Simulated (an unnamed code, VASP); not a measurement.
## One calculation of ZnS, two programs

Contents of INCAR:

```
ALGO = Normal ; EDIFF = 1E-6
ENCUT = 500 ; GGA = PE
GGA_COMPAT = False ; ISIF = 2
ISMEAR = 0 ; LASPH = True
LCHARG = True ; LELF = True
LREAL = False ; LVHAR = True
LWAVE = False ; NBANDS = 26
NELM = 120 ; PREC = Accurate
SIGMA = 0.05
```

KPOINTS

```
k-points
0
Gamma
  8 8 4
```

File POSCAR:

```
ZnS
1.0
    3.8109979848      0.0000000000      0.0000000000
   -1.9054989925      3.3004210686      0.0000000000
    0.0000000000      0.0000000000      6.2339986968
Zn S
2 2
Direct
    0.3333333333      0.6666666667      0.0000000000
    0.6666666667      0.3333333333      0.5000000000
    0.3333333333      0.6666666667      0.3850000000
    0.6666666667      0.3333333333      0.8850000000
```

Input for the unnamed code:

```yaml
crystal:
  lattice:
    - [3.8109979848, 0.0, 0.0]
    - [-1.9054989925, 3.3004210686, 0.0]
    - [0.0, 0.0, 6.2339986968]
  atoms:
    - { symbol: Zn, position: [0.3333333333, 0.6666666667, 0.0] }
    - { symbol: Zn, position: [0.6666666667, 0.3333333333, 0.5] }
    - { symbol: S, position: [0.3333333333, 0.6666666667, 0.385] }
    - { symbol: S, position: [0.6666666667, 0.3333333333, 0.885] }
basis:
  ecutwfc: 420
  ecutrho_ratio: 4
kpoints:
  mp_grid: { grid: [8, 8, 4] }
hamiltonian:
  xc: pbe
scf:
  occupations: { method: gaussian, width: 0.05 }
output:
  forces: true
  stress: true
  eigenvalues: true
```

Alike in both runs: task single point; functional PBE; k mesh 8 × 8 × 4; occupations gaussian, width 0.05 eV; no spin polarisation.

|  | VASP | unnamed code |
| --- | --- | --- |
| version | VASP 6.6.1 | unnamed code |
| potentials or method | VASP PAW PBE potentials, release 64 (Zn, S) | scalar-relativistic, plane waves, PAW |
| plane-wave cutoff (eV) | 500 | 420 |
| valence electrons in the cell | 36 | 36 |

VASP gave:

```
gap on the k mesh at the Fermi level (eV)                     : 2.25
least direct gap on the mesh (eV)                             : 2.25
pressure (GPa)                                                : 2.5
traceless stress, the component that is largest in VASP (GPa) : -1.38
rms of the force components (eV/Å)                            : 0.186
```

Which values does the unnamed code return?

gap on the k mesh at the Fermi level (eV): 2.25; least direct gap on the mesh (eV): 2.25; pressure (GPa): 2.3; traceless stress, the component that is largest in VASP (GPa): -1.35; rms of the force components (eV/Å): 0.184.

Atom by atom the forces differ by 0.002 eV/Å (rms over components). With one functional, cell and mesh, what is left measures potentials, basis and numerics.

Time and hardware:

|  | unnamed code | VASP |
| --- | --- | --- |
| wall time | 1.4 s | not given |
| run on | 4 threads | 1 core |
| processor | Arm Neoverse V1 | Intel Xeon 8259CL |
| launch command | `dft run input.yaml --threads 4 --pin off --max-ram 8192MiB --backend cpu --events-out ev --progress --plain --runs-dir out` | `mpirun -np 1 vasp_std > vasp.out` |

Each time is that of a single run on a host shared with other jobs, which can slow it. A time includes anything else that the run computed. The unnamed code was a development build. These times show the scale of the cost.
